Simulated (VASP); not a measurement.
Set up this calculation in VASP 6.6.1, as the native input.

```yaml
Task: single point
Functional: PBEsol
Dispersion: D3(BJ)
Potentials_or_basis: VASP PAW PBE potentials, release 64 (Ba_sv)
Cutoff: 500 eV
k_mesh: 12 × 12 × 12
Occupations: gaussian, width 0.1 eV
Spin: no spin polarisation
Dipole_correction: no
Further_INCAR_settings: ALGO = Normal; EDIFF = 1e-06; NBANDS = 11
```

The structure of Ba lies in POSCAR:

```
Ba
1.0
    4.0485693064      0.0000000000      0.0000000000
    0.0000000000      4.0485693064      0.0000000000
    0.0000000000      0.0000000000      4.0485693064
Ba
1
Direct
    0.0000000000      0.0000000000      0.0000000000
```

This isn't the form of Ba at room conditions, which is bcc.

The input as run:

INCAR

```
SYSTEM = Ba
ALGO = Normal
EDIFF = 1E-6
ENCUT = 500
GGA = PS
GGA_COMPAT = .False.
ISIF = 2
ISMEAR = 0
IVDW = 12
LASPH = .True.
LCHARG = .False.
LREAL = .False.
LWAVE = .False.
NBANDS = 11
NELM = 120
PREC = Accurate
SIGMA = 0.1
```

KPOINTS

```
k-points
0
Gamma
  12 12 12
  0 0 0
```

Potentials or basis: VASP PAW PBE potentials, release 64 (Ba_sv).

Command:

```bash
$ cat potpaw_PBE.64/Ba_sv/POTCAR > POTCAR
$ mpirun -np 1 vasp_std > vasp.out
```

It gave:

| Quantity | Value |
| --- | --- |
| Pressure | -1.6 GPa |
| Band gap on the k mesh | zero (bands 5 and 6 overlap by 0.11 eV) |
| Dispersion energy per atom | -0.239 eV |

Caveat: three body term missing; the PAW data sets were made with another functional, which shifts forces and pressure a little; spin-orbit coupling is left out, which moves the levels of the heavy elements.

Wall time 17 s on 1 thread of Intel Xeon 8481C, on a shared host, peak memory 0.21 GiB.
